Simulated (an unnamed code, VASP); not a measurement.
**MgH2 in VASP and in the unnamed code**

```
Mg H
1.0
    -1.80728    1.80728    1.75684
     1.80728   -1.80728    1.75684
     1.80728    1.80728   -1.75684
Mg H
1 2
Direct
  0.00000 0.00000 0.00000
  0.25000 0.75000 0.50000
  0.75000 0.25000 0.50000
```

Alike in both runs: task relaxation of cell and atoms; functional PBE; k mesh 8 × 8 × 8; occupations gaussian, width 0.1 eV; no spin polarisation.

```csv
,VASP,unnamed code
version,VASP 6.6.1,unnamed code
potentials or method,"VASP PAW PBE potentials, release 64 (Mg, H), cutoff 600 eV","scalar-relativistic, plane waves, PAW"
valence electrons in the cell,4,12
```

```csv
,VASP,unnamed code,unnamed code less VASP
"gap on the k mesh at the Fermi level, each at its own relaxed structure (eV)",none,none,-
relaxed volume (Å³/atom),8.88,8.96,+0.082
relaxed cell length with the largest relative difference (Å),3.350,3.362,+0.0121
```

A gap of «none» marks a metal or a gap that the smearing closes. VASP's potentials hold 4 valence electrons a cell and the unnamed code's 12, so a difference there can come from the potentials and not from the codes.

Noted on VASP's run: the volume moved by over 15 %.

Time and hardware:

- unnamed code: 9 s of wall time on 2 threads of an Arm Neoverse V1, started by `dft run input.yaml --threads 2 --pin off --max-ram 5120MiB --backend cpu --events-out ev --progress --plain --runs-dir out`.

Each run was timed once on a shared host, so it is rough. The unnamed code's time covers its whole relaxation, of 14 steps. The unnamed code was a development build.
